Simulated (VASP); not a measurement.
# MoS2 in VASP: further runs

MoS2 is run at these levels: r2SCAN0, HSE06; tasks: single point.

Program: VASP 6.6.1. These are calculated values, not measurements. Logs are shortened: lines on timing, memory, paths and dates and some standing lists are left out, and cuts for length are marked.

### Step 1. The cell of the first run

The cell holds a slab with vacuum, 3 atoms: a = 3.184 Å, b = 3.184 Å, c = 30.573 Å, α = 90.00°, β = 90.00°, γ = 120.00°.

### Step 2. Single point, r2SCAN0

The input, POSCAR:

```
MoS2
1.0
    3.1838719043      0.0000000000      0.0000000000
   -1.5919359521      2.7573139516      0.0000000000
    0.0000000000      0.0000000000     30.5725179208
Mo S
1 2
Direct
    0.3333333333      0.6666666667      0.2943820337
    0.6666666667      0.3333333333      0.3451609394
    0.6666666667      0.3333333333      0.2436031280
```

The input, INCAR.step1:

```
SYSTEM = MoS2
PREC = Accurate ; ENCUT = 520
EDIFF = 1E-5 ; ISMEAR = 0
SIGMA = 0.01 ; LREAL = .False.
LASPH = .True. ; NELM = 100
ALGO = Normal ; ISIF = 2
LWAVE = .True. ; LCHARG = .False.
LDIPOL = .True. ; IDIPOL = 3
DIPOL = 0.5 0.5 0.294 ; GGA = PE
NBANDS = 20
```

The input, INCAR.step2:

```
SYSTEM = MoS2
PREC = Accurate ; ENCUT = 520
EDIFF = 1E-7 ; ISMEAR = 0
SIGMA = 0.01 ; LREAL = .False.
LASPH = .True. ; NELM = 100
ALGO = Normal ; ISIF = 2
LWAVE = .False. ; LCHARG = .False.
LDIPOL = .True. ; IDIPOL = 3
DIPOL = 0.5 0.5 0.294 ; METAGGA = R2SCAN
LHFCALC = .True. ; AEXX = 0.25
LMIXTAU = .True. ; PRECFOCK = Normal
ISTART = 1 ; NBANDS = 20
```

The input, KPOINTS:

```
Automatic mesh
0
Gamma
  6 6 1
  0 0 0
```

Potentials or basis: VASP PAW PBE potentials, release 64 (Mo_sv, S).

Launch:

```
$ cat potpaw_PBE.64/Mo_sv/POTCAR potpaw_PBE.64/S/POTCAR > POTCAR
$ cp INCAR.step1 INCAR
$ mpirun -np 1 vasp_std > vasp.out
$ cp INCAR.step2 INCAR
$ mpirun -np 1 vasp_std > vasp.out
```

OUTCAR:

```text
SYSTEM = MoS2
   PREC = Accurate
   ENCUT = 520
   EDIFF = 1E-7
   ISMEAR = 0
   LREAL = .False.
   LASPH = .True.
   NELM = 100
   ISIF = 2
   METAGGA = R2SCAN
   LHFCALC = .True.
   AEXX = 0.25
   PRECFOCK = Normal
   ISTART = 1

 ion  position               nearest neighbor table
   1  0.333  0.667  0.294-   2 2.41   3 2.41   2 2.41   3 2.41   2 2.41   3 2.41
   2  0.667  0.333  0.345-   1 2.41   1 2.41   1 2.41
   3  0.667  0.333  0.244-   1 2.41   1 2.41   1 2.41

  LATTYP: Found a hexagonal cell.
 ALAT       =     3.1838719043
 C/A-ratio  =     9.6023077686

  Lattice vectors:

 A1 = (   3.1838719043,   0.0000000000,   0.0000000000)
 A2 = (  -1.5919359521,   2.7573139516,   0.0000000000)
 A3 = (   0.0000000000,   0.0000000000,  30.5725179208)

Analysis of symmetry for initial positions (statically):
=====================================================================
 Subroutine PRICEL returns:
 Original cell was already a primitive cell.

 Routine SETGRP: Setting up the symmetry group for a
 hexagonal supercell.

 Subroutine GETGRP returns: Found 12 space group operations
 (whereof  6 operations were pure point group operations)
 out of a pool of 24 trial point group operations.

The static configuration has the point symmetry C_3v.
 The point group associated with its full space group is D_3h.

Analysis of symmetry for dynamics (positions and initial velocities):
=====================================================================
 Subroutine PRICEL returns:
 Original cell was already a primitive cell.

 Routine SETGRP: Setting up the symmetry group for a
 hexagonal supercell.

 Subroutine GETGRP returns: Found 12 space group operations
 (whereof  6 operations were pure point group operations)
 out of a pool of 24 trial point group operations.

The dynamic configuration has the point symmetry C_3v.
 The point group associated with its full space group is D_3h.

 Subroutine INISYM returns: Found 12 space group operations
 (whereof  6 operations are pure point group operations),
 and found     1 'primitive' translations

----------------------------------------------------------------------------------------

                                     Primitive cell

  volume of cell :     268.3941

  direct lattice vectors                    reciprocal lattice vectors
     3.183871904  0.000000000  0.000000000     0.314082988  0.181335897  0.000000000
    -1.591935952  2.757313952  0.000000000     0.000000000  0.362671795  0.000000000
     0.000000000  0.000000000 30.572517921     0.000000000  0.000000000  0.032709115

  length of vectors
     3.183871904  3.183871904 30.572517921     0.362671795  0.362671795  0.032709115

  position of ions in fractional coordinates (direct lattice)
     0.333333333  0.666666667  0.294382034
     0.666666667  0.333333333  0.345160939
     0.666666667  0.333333333  0.243603128

  ion indices of the primitive-cell ions
   primitive index   ion index
                 1           1
                 2           2
                 3           3

----------------------------------------------------------------------------------------

 KPOINTS: Automatic mesh

Automatic generation of k-mesh.
 Grid dimensions read from file:
 generate k-points for:    6    6    1

 Generating k-lattice:

  Cartesian coordinates                     Fractional coordinates (reciprocal lattice)
     0.052347165  0.030222650  0.000000000     0.166666667  0.000000000  0.000000000
     0.000000000  0.060445299  0.000000000     0.000000000  0.166666667  0.000000000
     0.000000000  0.000000000  0.032709115     0.000000000  0.000000000  1.000000000

  Length of vectors
     0.060445299  0.060445299  0.032709115

  Shift w.r.t. Gamma in fractional coordinates (k-lattice)
     0.000000000  0.000000000  0.000000000

 Subroutine IBZKPT returns following result:
 ===========================================

 Found      7 irreducible k-points:

 Following reciprocal coordinates:
            Coordinates               Weight
  0.000000  0.000000  0.000000      1.000000
  0.166667  0.000000  0.000000      6.000000
  0.333333  0.000000  0.000000      6.000000
  0.500000  0.000000  0.000000      3.000000
  0.166667  0.166667  0.000000      6.000000
  0.333333  0.166667  0.000000     12.000000
  0.333333  0.333333  0.000000      2.000000
   k-points           NKPTS =      7   k-points in BZ     NKDIM =     36   number of bands    NBANDS=     20
   number of dos      NEDOS =    301   number of ions     NIONS =      3
   total plane-waves  NPLWV = 138240
   dimension x,y,z NGX =    24 NGY =   24 NGZ =  240
   dimension x,y,z NGXF=    48 NGYF=   48 NGZF=  480
   ions per type =               1   2
   NGX,Y,Z   is equivalent  to a cutoff of  12.53, 12.53, 13.05 a.u.
   NGXF,Y,Z  is equivalent  to a cutoff of  25.06, 25.06, 26.10 a.u.
 SYSTEM =  MoS2
   PREC   = accura    normal or accurate (medium, high low for compatibility)
   ISTART =      1    job   : 0-new  1-cont  2-samecut
   ICHARG =      0    charge: 1-file 2-atom 10-const
   ISPIN  =      1    spin polarized calculation?
   LNONCOLLINEAR =      F non collinear calculations
   LSORBIT =      F    spin-orbit coupling
   LASPH  =      T    aspherical Exc in radial PAW
   ENCUT  =  520.0 eV  38.22 Ry    6.18 a.u.   5.92  5.92 56.84*2*pi/ulx,y,z
   NELM   =    100;   NELMIN=  2; NELMDL=  0     # of ELM steps
   EDIFF  = 0.1E-06   stopping-criterion for ELM
   LREAL  =      F    real-space projection
   EDIFFG = 0.1E-05   stopping-criterion for IOM
   NSW    =      0    number of steps for IOM
   IBRION =     -1    ionic relax: 0-MD 1-quasi-New 2-CG
   NFREE  =      0    steps in history (QN), initial steepest desc. (CG)
   ISIF   =      2    stress and relaxation
   ISYM   =      3    0-nonsym 1-usesym 2-fastsym
   POTIM  = 0.5000    time-step for ionic-motion
   TEBEG  =    0.0;   TEEND  =   0.0 temperature during run
   PSTRESS=    0.0 pullay stress
   NELECT =      26.0000    total number of electrons
   NUPDOWN=      -1.0000    fix difference up-down
   EMIN   =  10.00;   EMAX   =-10.00  energy-range for DOS
   EFERMI =   0.00;   METHOD = LEGACY
   ISMEAR =     0;   SIGMA  =   0.01  broadening in eV -4-tet -1-fermi 0-gaus
   EFERMI_NEDOS =   21; number of points for ismear=-14 and -15
   IALGO  =     38    algorithm
   IMIX   =      1    mixing-type and parameters
     AMIX     =   0.40;   BMIX     =  1.00
     AMIX_MAG =   1.60;   BMIX_MAG =  1.00
  volume/ion in A,a.u.               =      89.46       603.74
  Fermi-wavevector in a.u.,A,eV,Ry     =   0.751868  1.420825  7.691448  0.565306
  Thomas-Fermi vector in A             =   1.848948
   LORBIT       =      0    0 simple, 1 ext, 2 COOP (PROOUT), +10 PAW based schemes
   METAGGA = R2SCAN    functional components
   LHFCALC =     T    Hartree Fock is set to
   PRECFOCK=normal    Normal, Fast or Accurate (Low or Medium for compatibility)
   ENCUT4O =  -1.0   cutoff for four orbital integrals eV
   NKREDX  =     1    reduce k-point grid by
   NKREDY  =     1    reduce k-point grid by
   NKREDZ  =     1    reduce k-point grid by
   AEXX    =    0.2500 exact exchange contribution
   HFSCREEN=    0.0000 screening length (either q_TF or 0.3 A-1)
   HFSCREENC=   0.0000 screening length for correlation (either q_TF or 0.3 A-1)
   ENCUTFOCK=  -1.0 apply spherical cutoff to Coloumb kernel
   IVDW    =     0    specifies the selected vdW correction
   LEPSILON=     F    determine dielectric tensor
   LRPA    =     F    only Hartree local field effects (RPA)
 non-spin polarized calculation
 Gauss-broadening in eV      SIGMA  =   0.01
  energy-cutoff  :      520.00
  volume of cell :      268.39
 maximum number of plane-waves:      7261
 NGX is ok and might be reduce to    24
  NGX = 18; NGY = 18; NGZ =180

 dipolmoment           0.000000      0.000000     -0.000001 electrons x Angstroem

 number of electron      25.9999999 magnetization

 dipolmoment           0.000000      0.000000      0.000003 electrons x Angstroem

 Free energy of the ion-electron system (eV)
  ---------------------------------------------------
  ext. energy  EPLUGINS =         0.00000000
  ---------------------------------------------------
  free energy    TOTEN  =       -45.87405399 eV

  energy without entropy =      -45.87405399  energy(sigma->0) =      -45.87405399

 E-fermi :  -4.0876     XC(G=0):  -1.9584

 val. band max:       -4.2724690155   @ k =   0.3333   0.3333   0.0000
 cond. band min:      -1.3927756321   @ k =   0.3333   0.3333   0.0000
 fundamental gap:      2.8796933834
 Fermi energy:        -4.0875915729

 k-point     1 :       0.0000    0.0000    0.0000
  band No.  band energies     occupation
      1     -70.5508      2.00000
      2     -42.7638      2.00000
      3     -42.5150      2.00000
      4     -42.5150      2.00000
      5     -20.4757      2.00000
      6     -18.9418      2.00000
[... 12 lines left out ...]
     19       2.6753      0.00000
     20       2.8193      0.00000

 k-point     2 :       0.1667    0.0000    0.0000
  band No.  band energies     occupation
      1     -70.5389      2.00000
      2     -42.7402      2.00000
      3     -42.6356      2.00000
      4     -42.5425      2.00000
      5     -20.0267      2.00000
      6     -18.7688      2.00000
[... 12 lines left out ...]
     19       3.2254      0.00000
     20       3.3942      0.00000

 k-point     3 :       0.3333    0.0000    0.0000
  band No.  band energies     occupation
      1     -70.5149      2.00000
      2     -42.8710      2.00000
      3     -42.6918      2.00000
      4     -42.5973      2.00000
      5     -18.9898      2.00000
      6     -18.3763      2.00000
[... 12 lines left out ...]
     19       4.7882      0.00000
     20       4.8937      0.00000

 k-point     4 :       0.5000    0.0000    0.0000
  band No.  band energies     occupation
      1     -70.5029      2.00000
      2     -42.9863      2.00000
      3     -42.6674      2.00000
      4     -42.6246      2.00000
      5     -18.3560      2.00000
      6     -18.1488      2.00000
[... 12 lines left out ...]
     19       5.6490      0.00000
     20       6.0916      0.00000

 k-point     5 :       0.1667    0.1667    0.0000
  band No.  band energies     occupation
      1     -70.5209      2.00000
      2     -42.7905      2.00000
      3     -42.7041      2.00000
      4     -42.6064      2.00000
      5     -19.2744      2.00000
      6     -18.4775      2.00000
[... 12 lines left out ...]
     19       4.3044      0.00000
     20       4.4457      0.00000

 k-point     6 :       0.3333    0.1667    0.0000
  band No.  band energies     occupation
      1     -70.5029      2.00000
      2     -42.9265      2.00000
      3     -42.6859      2.00000
      4     -42.6677      2.00000
      5     -18.3770      2.00000
      6     -18.1293      2.00000
[... 12 lines left out ...]
     19       6.2119      0.00000
     20       6.2391      0.00000

 k-point     7 :       0.3333    0.3333    0.0000
  band No.  band energies     occupation
      1     -70.4969      2.00000
      2     -42.8609      2.00000
      3     -42.8239      2.00000
      4     -42.6556      2.00000
      5     -18.0511      2.00000
      6     -17.9757      2.00000
[... 12 lines left out ...]
     19       5.3706      0.00000
     20       7.3738      0.00000

------------------------ aborting loop because EDIFF is reached ----------------------------------------

 vacuum level on the upper side and lower side of the slab       (xc-potential included)         0.004         0.004

  FORCE on cell =-STRESS in cart. coord.  units (eV):
  Direction    XX          YY          ZZ          XY          YZ          ZX
  --------------------------------------------------------------------------------------
  -------------------------------------------------------------------------------------
  Total       -1.4931283     -1.4931283     -1.4007860     -0.0000000      0.0000000      0.0000000
  in kB       -8.9132217     -8.9132217     -8.3619844     -0.0000000      0.0000000      0.0000000
  external PRESSURE =      -8.7294760 kB  Pullay stress =       0.0000000 kB

 VOLUME and BASIS-vectors are now :
 -----------------------------------------------------------------------------
  energy-cutoff  :      520.00
  volume of cell :      268.39
      direct lattice vectors                 reciprocal lattice vectors
     3.183871904  0.000000000  0.000000000     0.314082988  0.181335897  0.000000000
    -1.591935952  2.757313952  0.000000000     0.000000000  0.362671795  0.000000000
     0.000000000  0.000000000 30.572517921     0.000000000  0.000000000  0.032709115

 POSITION                                       TOTAL-FORCE (eV/Angst)
 -----------------------------------------------------------------------------------
     -0.00000      1.83821      9.00000         0.000000      0.000000     -0.000000
      1.59194      0.91910     10.55244        -0.000000      0.000000     -0.429449
      1.59194      0.91910      7.44756        -0.000000      0.000000      0.429449
 -----------------------------------------------------------------------------------
    total drift:                               -0.000000      0.000000     -0.000113

  FREE ENERGIE OF THE ION-ELECTRON SYSTEM (eV)
  ---------------------------------------------------
  free  energy   TOTEN  =       -45.8740539949 eV

  energy  without entropy=      -45.8740539949  energy(sigma->0) =      -45.87405399

 vacuum level on the upper side and lower side of the slab         2.551         2.552
```

Wall time 83 min (1 thread of Intel Xeon 8259CL, shared host); peak memory 0.47 GiB.

What came out:

| Quantity | Value |
| --- | --- |
| Free energy | -45.8741 eV |
| Largest force | 0.429 eV/Å |
| Band gap on the k mesh | 2.88 eV |

Forces on the atoms (eV/Å):
```
Mo   0.000  0.000  0.000
S    0.000  0.000 -0.429
S    0.000  0.000  0.429
```

Caveat: the PAW data sets were made with another functional, which shifts forces and pressure a little.

[end of part 1 of 2]
